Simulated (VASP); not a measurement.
# InAs (F-43m) in VASP: a series of runs, part 2 of 2

VASP 6.6.1.

## 5. Vibrations by perturbation theory, PBEsol

Input file INCAR:

```
SYSTEM = InAs
PREC = Accurate
ENCUT = 520
EDIFF = 1E-8
ISMEAR = -1
SIGMA = 0.05
LREAL = .FALSE.
LASPH = .TRUE.
NELM = 60
ALGO = Normal
ISIF = 2
LWAVE = .FALSE.
LCHARG = .FALSE.
GGA = PS
NBANDS = 16
IBRION = 8
NSW = 1
```

Input file KPOINTS:

```
regular mesh
0
G
  8 8 8
  0 0 0
```

Input file POSCAR:

```
InAs
1.0
    0.0000000000      3.0180000000      3.0180000000
    3.0180000000      0.0000000000      3.0180000000
    3.0180000000      3.0180000000      0.0000000000
In As
1 1
Direct
    0.0000000000      0.0000000000      0.0000000000
    0.7500000000      0.7500000000      0.7500000000
```

Potentials or basis: VASP PAW PBE potentials, release 64 (In_d, As).

Launch:

```bash
$ cat potpaw_PBE.64/In_d/POTCAR potpaw_PBE.64/As/POTCAR > POTCAR
$ mpirun -np 1 vasp_std > vasp.out
```

OUTCAR:

```text
SYSTEM = InAs
   PREC = Accurate
   ENCUT = 520
   EDIFF = 1E-8
   ISMEAR = -1
   LREAL = .FALSE.
   LASPH = .TRUE.
   NELM = 60
   ISIF = 2
   GGA = PS
   IBRION = 8
   NSW = 1

 ion  position               nearest neighbor table
   1  0.000  0.000  0.000-   2 2.61   2 2.61   2 2.61   2 2.61
   2  0.750  0.750  0.750-   1 2.61   1 2.61   1 2.61   1 2.61

  LATTYP: Found a face centered cubic cell.
 ALAT       =     6.0360000000

  Lattice vectors:

[... 710 lines left out ...]
               1X          1Y          1Z          2X          2Y          2Z
  1X    -7.701945    0.000000    0.000000    7.701945    0.000000    0.000000
  1Y     0.000000   -7.701945    0.000000    0.000000    7.701945    0.000000
  1Z     0.000000    0.000000   -7.701945    0.000000    0.000000    7.701945
  2X     7.734187    0.000000    0.000000   -7.734187    0.000000    0.000000
  2Y     0.000000    7.734187    0.000000    0.000000   -7.734187    0.000000
  2Z     0.000000    0.000000    7.734187    0.000000    0.000000   -7.734187

 Eigenvectors and eigenvalues of the dynamical matrix
 ----------------------------------------------------

   1 f  =    6.451621 THz    40.536728 2PiTHz  215.202900 cm-1    26.681747 meV
             X         Y         Z           dx          dy          dz
      0.000000  0.000000  0.000000     0.000000    0.627587    0.000000
      4.527000  4.527000  4.527000     0.000000   -0.778547    0.000000
[... 21 lines left out ...]
   6 f/i=    0.006584 THz     0.041371 2PiTHz    0.219630 cm-1     0.027231 meV
             X         Y         Z           dx          dy          dz
      0.000000  0.000000  0.000000     0.000000    0.000000    0.778547
      4.527000  4.527000  4.527000     0.000000    0.000000    0.627587

--------------------------------------------------------------------------------------------------------

 ELASTIC MODULI CONTR FROM IONIC RELAXATION (kBar)
 Direction    XX          YY          ZZ          XY          YZ          ZX
 --------------------------------------------------------------------------------
 XX          -0.0000     -0.0000     -0.0000      0.0000      0.0000      0.0000
 YY          -0.0000     -0.0000     -0.0000      0.0000      0.0000     -0.0000
 ZZ          -0.0000     -0.0000     -0.0000      0.0000      0.0000      0.0000
 XY           0.0000      0.0000      0.0000   -258.3209     -0.0000      0.0000
 YZ           0.0000      0.0000      0.0000     -0.0000   -258.3209     -0.0000
 ZX           0.0000     -0.0000      0.0000      0.0000     -0.0000   -258.3209
 --------------------------------------------------------------------------------
```

OSZICAR:

```text
N       E                     dE             d eps       ncg     rms          rms(c)
DAV:   1     0.113041041805E+03    0.11304E+03   -0.82853E+03   928   0.122E+03
DAV:   2    -0.896998385703E+00   -0.11394E+03   -0.10901E+03  1032   0.299E+02
DAV:   3    -0.857129312117E+01   -0.76743E+01   -0.76386E+01  1160   0.759E+01
DAV:   4    -0.877198088176E+01   -0.20069E+00   -0.20062E+00  1200   0.132E+01
[... 47 lines left out ...]
RMM:   7    -0.453116348222E-01    0.17063E-05    0.13574E-08  6234   0.239E-03    0.985E-04
RMM:   8    -0.453122284872E-01   -0.59366E-06   -0.15873E-08  5742   0.101E-03    0.471E-04
RMM:   9    -0.453128167004E-01   -0.58821E-06    0.49130E-08  6036   0.366E-04    0.102E-04
RMM:  10    -0.453128704541E-01   -0.53754E-07    0.62235E-08  6396   0.126E-04    0.574E-05
RMM:  11    -0.453128716745E-01   -0.12204E-08    0.36018E-08  6136   0.507E-05    0.942E-06
 Linear response finished
```

stdout:

```text
POSCAR found type information on POSCAR InAs
 POSCAR found :  2 types and       2 ions
 scaLAPACK will be used
 -----------------------------------------------------------------------------
|                                                                             |
|                                                                             |
|     You enforced a specific xc type in the INCAR file but a different       |
|     I HOPE YOU KNOW WHAT YOU ARE DOING!                                     |
|                                                                             |
 -----------------------------------------------------------------------------

 LDA part: xc-table for (Slater+PW92), standard interpolation
 POSCAR, INCAR and KPOINTS ok, starting setup
 FFT: planning ... GRIDC
 FFT: planning ... GRID_SOFT
 FFT: planning ... GRID
 WAVECAR not read
 entering main loop
 Linear response reoptimize wavefunctions to high precision
 Linear response DOF=           2
 Linear response progress:
 first order change of Fermi-energy  -0.65309E-04
 force on displaced ion       1 direction 1 :  -7.702   0.000   0.000
 Linear response progress:
 first order change of Fermi-energy   0.43130E-03
 force on displaced ion       2 direction 1 :  -7.734  -0.000  -0.000
 Linear response finished
```

Run time: 1.8 min. Hardware: 1 thread of Intel Xeon 6975P-C (Granite Rapids), shared host; peak memory 0.35 GiB.

What came out:

| Quantity | Value |
| --- | --- |
| Highest phonon frequency at Γ, LO-TO splitting left out | 215 cm⁻¹ |

Phonon frequencies in cm⁻¹ (negative: imaginary):
```tsv
q point	frequencies
(0.000, 0.000, 0.000)	0 0 0 215 215 215
```

Caveat: the cell wasn't relaxed at this level first, which shifts response properties; the PAW data sets were made with another functional, which shifts forces and pressure a little; spin-orbit coupling is left out, which moves the levels of the heavy elements.

## 6. Elastic constants, PBE

Input file INCAR:

```
ALGO = Normal ; EDIFF = 1E-8
ENCUT = 600 ; GGA = PE
IBRION = 6 ; ISIF = 3
ISMEAR = -1 ; LASPH = T
LCHARG = T ; LREAL = F
LWAVE = F ; NELM = 80
NFREE = 2 ; NSW = 1
POTIM = 0.015 ; PREC = Accurate
SIGMA = 0.05
```

Input file KPOINTS:

```
k-points
0
Gamma
  6 6 6
```

POSCAR is that of step 5.

Potentials or basis: VASP PAW PBE potentials, release 64 (In_d, As).

Launch:

```bash
$ cat potpaw_PBE.64/In_d/POTCAR potpaw_PBE.64/As/POTCAR > POTCAR
$ mpirun -np 1 vasp_std > vasp.out
```

OUTCAR:

```text
EDIFF = 1E-8
   ENCUT = 600
   GGA = PE
   IBRION = 6
   ISIF = 3
   ISMEAR = -1
   LASPH = T
   LREAL = F
   NELM = 80
   NFREE = 2
   NSW = 1
   POTIM = 0.015
   PREC = Accurate

 ion  position               nearest neighbor table
   1  0.000  0.000  0.000-   2 2.61   2 2.61   2 2.61   2 2.61
   2  0.750  0.750  0.750-   1 2.61   1 2.61   1 2.61   1 2.61

  LATTYP: Found a face centered cubic cell.
 ALAT       =     6.0360000000

  Lattice vectors:

 A1 = (   0.0000000000,   3.0180000000,   3.0180000000)
 A2 = (   3.0180000000,   0.0000000000,   3.0180000000)
 A3 = (   3.0180000000,   3.0180000000,   0.0000000000)

Analysis of symmetry for initial positions (statically):
=====================================================================
 Subroutine PRICEL returns:
 Original cell was already a primitive cell.

 Routine SETGRP: Setting up the symmetry group for a
 face centered cubic supercell.

 Subroutine GETGRP returns: Found 24 space group operations
 (whereof 24 operations were pure point group operations)
 out of a pool of 48 trial point group operations.

The static configuration has the point symmetry T_d .

Analysis of symmetry for dynamics (positions and initial velocities):
=====================================================================
 Subroutine PRICEL returns:
 Original cell was already a primitive cell.

 Routine SETGRP: Setting up the symmetry group for a
 face centered cubic supercell.

 Subroutine GETGRP returns: Found 24 space group operations
 (whereof 24 operations were pure point group operations)
 out of a pool of 48 trial point group operations.

The dynamic configuration has the point symmetry T_d .

 Subroutine INISYM returns: Found 24 space group operations
 (whereof 24 operations are pure point group operations),
 and found     1 'primitive' translations

----------------------------------------------------------------------------------------

                                     Primitive cell

  volume of cell :      54.9778

  direct lattice vectors                    reciprocal lattice vectors
     0.000000000  3.018000000  3.018000000    -0.165672631  0.165672631  0.165672631
     3.018000000  0.000000000  3.018000000     0.165672631 -0.165672631  0.165672631
     3.018000000  3.018000000  0.000000000     0.165672631  0.165672631 -0.165672631

  length of vectors
     4.268096531  4.268096531  4.268096531     0.286953414  0.286953414  0.286953414
[... 230 lines left out ...]

 number of electron      18.0000001 magnetization

------------------------ aborting loop because EDIFF is reached ----------------------------------------
[... 67 lines left out ...]
--------------------------------------- Ionic step       17  -------------------------------------------

 number of electron      18.0000003 magnetization

 Free energy of the ion-electron system (eV)
  ---------------------------------------------------
  ext. energy  EPLUGINS =         0.00000000
  ---------------------------------------------------
  free energy    TOTEN  =        -7.64561057 eV

  energy without entropy =       -7.64467652  energy(sigma->0) =       -7.64514354

 E-fermi :   4.6088     XC(G=0):  -9.1138

 val. band max:        4.5984445702   @ k =   0.0000   0.0000   0.0000
 cond. band min:       5.5180926051   @ k =   0.5000   0.0000   0.0000
 fundamental gap:      0.9196480349
 Fermi energy:         4.6087828196

 k-point     1 :       0.0000    0.0000    0.0000
  band No.  band energies     occupation
      1      -9.8431      2.00000
      2      -9.8404      2.00000
      3      -9.8372      2.00000
      4      -9.7123      2.00000
      5      -9.7123      2.00000
      6      -7.3267      2.00000
      7       4.4004      1.96952
      8       4.5407      1.59228
      9       4.5705      1.36502
     10       4.5984      1.10302
     11       8.4540      0.00000
     12       8.4748      0.00000
     13       8.4973      0.00000
[... 354 lines left out ...]
  band No.  band energies     occupation
      1      -9.9754      2.00000
      2      -9.8018      2.00000
      3      -9.7914      2.00000
      4      -9.7170      2.00000
      5      -9.7016      2.00000
      6      -5.7262      2.00000
      7      -1.0330      2.00000
      8       2.3067      2.00000
      9       3.1726      2.00000
     10       6.8102      0.00000
     11       8.8329      0.00000
     12      10.1530      0.00000
     13      11.0153      0.00000

 [... further k-points ...]
[... 5 lines left out ...]
  --------------------------------------------------------------------------------------
  -------------------------------------------------------------------------------------
  Total        1.5283929      1.5306562      1.5306562      0.0000000     -0.1398065      0.0000000
  in kB       44.5407866     44.6067461     44.6067461      0.0000000     -4.0742752      0.0000000
  external PRESSURE =      44.5847596 kB  Pullay stress =       0.0000000 kB
[... 17 lines left out ...]
  FREE ENERGIE OF THE ION-ELECTRON SYSTEM (eV)
  ---------------------------------------------------
  free  energy   TOTEN  =        -7.6456105683 eV

  energy  without entropy=       -7.6446765193  energy(sigma->0) =       -7.64514354

 INTERNAL STRAIN TENSORS FROM STRAINED CELLS
 ============================================

 INTERNAL STRAIN TENSOR FOR ION    1 for displacements in x,y,z  (eV/Angst):
          X           Y           Z          XY          YZ          ZX
  --------------------------------------------------------------------------------
  x    -0.00000     0.00000    -0.00000     0.00000    -9.33055    -0.00000
  y    -0.00000     0.00000    -0.00000     0.00000     0.00000    -9.33057
  z     0.00000     0.00000    -0.00000    -9.33088    -0.00000     0.00000

 INTERNAL STRAIN TENSORS FROM DISPLACED ATOMS
 ============================================

 INTERNAL STRAIN TENSOR FOR ION    1 for displacements in x,y,z  (eV/Angst):
          X           Y           Z          XY          YZ          ZX
  --------------------------------------------------------------------------------
  x    -0.00000     0.00000     0.00000     0.00000    -9.32361     0.00000
  y     0.00000    -0.00000     0.00000     0.00000     0.00000    -9.32361
  z     0.00000     0.00000    -0.00000    -9.32361     0.00000     0.00000

 INTERNAL STRAIN TENSOR FOR ION    2 for displacements in x,y,z  (eV/Angst):
          X           Y           Z          XY          YZ          ZX
  --------------------------------------------------------------------------------
  x     0.00000     0.00000     0.00000     0.00000     9.32045     0.00000
  y     0.00000    -0.00000     0.00000     0.00000     0.00000     9.32045
  z     0.00000     0.00000     0.00000     9.32045     0.00000     0.00000

 Eigenvectors and eigenvalues of the dynamical matrix
 ----------------------------------------------------

   1 f  =    6.506691 THz    40.882746 2PiTHz  217.039854 cm-1    26.909500 meV
             X         Y         Z           dx          dy          dz
      0.000000  0.000000  0.000000     0.000000    0.628763    0.000000
      4.527000  4.527000  4.527000     0.000000   -0.777597    0.000000
[... 21 lines left out ...]
   6 f/i=    0.003201 THz     0.020113 2PiTHz    0.106778 cm-1     0.013239 meV
             X         Y         Z           dx          dy          dz
      0.000000  0.000000  0.000000     0.000000    0.000000    0.777597
      4.527000  4.527000  4.527000     0.000000    0.000000    0.628763

--------------------------------------------------------------------------------------------------------

 ELASTIC MODULI CONTR FROM IONIC RELAXATION (kBar)
 Direction    XX          YY          ZZ          XY          YZ          ZX
 --------------------------------------------------------------------------------
 XX          -0.0000      0.0000      0.0000      0.0000     -0.0000      0.0000
 YY           0.0000     -0.0000     -0.0000      0.0000      0.0000      0.0000
 ZZ           0.0000     -0.0000     -0.0000     -0.0000      0.0000      0.0000
 XY           0.0000      0.0000     -0.0000   -322.3812      0.0000     -0.0000
 YZ          -0.0000      0.0000      0.0000      0.0000   -322.3812     -0.0000
 ZX           0.0000      0.0000      0.0000     -0.0000     -0.0000   -322.3812
 --------------------------------------------------------------------------------

 TOTAL ELASTIC MODULI (kBar)
 Direction    XX          YY          ZZ          XY          YZ          ZX
 --------------------------------------------------------------------------------
 XX         841.1012    543.1203    543.1203     -0.0000     -0.0000      0.0000
 YY         543.1203    841.1012    543.1203      0.0000      0.0000      0.0000
 ZZ         543.1203    543.1203    841.1012     -0.0000      0.0000     -0.0000
 XY          -0.0000      0.0000     -0.0000    319.2818      0.0000     -0.0000
 YZ          -0.0000      0.0000      0.0000      0.0000    319.2818     -0.0000
 ZX           0.0000      0.0000     -0.0000     -0.0000     -0.0000    319.2818
 --------------------------------------------------------------------------------
```

OSZICAR:

```text
N       E                     dE             d eps       ncg     rms          rms(c)
DAV:   1     0.124173562281E+03    0.12417E+03   -0.93894E+03   416   0.170E+03
DAV:   2     0.172575988655E+01   -0.12245E+03   -0.11874E+03   431   0.346E+02
[... 216 lines left out ...]
DAV:   2    -0.764567541010E+01   -0.10334E-02   -0.11985E-02  1494   0.804E-01    0.641E-02
DAV:   3    -0.764561474091E+01    0.60669E-04   -0.17485E-04  1314   0.154E-01    0.265E-02
DAV:   4    -0.764560980437E+01    0.49365E-05   -0.44168E-05  1793   0.750E-02    0.991E-03
DAV:   5    -0.764561042607E+01   -0.62170E-06   -0.47876E-06  1271   0.196E-02    0.335E-03
DAV:   6    -0.764561054334E+01   -0.11727E-06   -0.38690E-07  1526   0.498E-03    0.120E-03
DAV:   7    -0.764561056918E+01   -0.25834E-07   -0.35840E-08  1301   0.249E-03    0.307E-04
DAV:   8    -0.764561056834E+01    0.83605E-09   -0.28694E-09   783   0.518E-04
  17 F= -.76456106E+01 E0= -.76451435E+01  d E =-.934049E-03
```

Run time: 4.2 min. Hardware: 1 thread of Intel Xeon 6975P-C (Granite Rapids), shared host; peak memory 0.28 GiB.

Results:

- Elastic constants C11, C12, C44: 89, 59, 32 GPa
- Voigt bulk modulus: 69 GPa
- Highest phonon frequency at Γ, LO-TO splitting left out: 217 cm⁻¹

Phonon frequencies in cm⁻¹ (negative: imaginary):
| q point | frequencies |
| --- | --- |
| (0.000, 0.000, 0.000) | 0 0 0 217 217 217 |

Elastic tensor in Voigt notation (GPa, in the Cartesian axes of the cell as first typed):
```
89 59 59  0  0  0
59 89 59  0  0  0
59 59 89  0  0  0
 0  0  0 32  0  0
 0  0  0  0 32  0
 0  0  0  0  0 32
```

Clamped-ion elastic tensor (GPa):
```
89 59 59  0  0  0
59 89 59  0  0  0
59 59 89  0  0  0
 0  0  0 64  0  0
 0  0  0  0 64  0
 0  0  0  0  0 64
```

Pressure term: the cell is under a pressure of 4.5 GPa, the mean of the first three numbers on OUTCAR's first "in kB" line. That line isn't among those quoted here. By the convention of its IBRION = 6 tables, VASP leaves the pressure out of the nine constants of the upper-left block (C11, C12, …, C33). The slopes of stress against strain, which give the moduli and decide stability, include it. So 4.5 GPa was added to those nine, and the others, such as C44, are unchanged. That makes C11 89 GPa in place of 84, and the Voigt bulk modulus 69 GPa in place of 64. The table in the OUTCAR excerpt is as VASP printed it.

Caveat: the cell is under stress, which shifts elastic constants; spin-orbit coupling is left out, which moves the levels of the heavy elements.
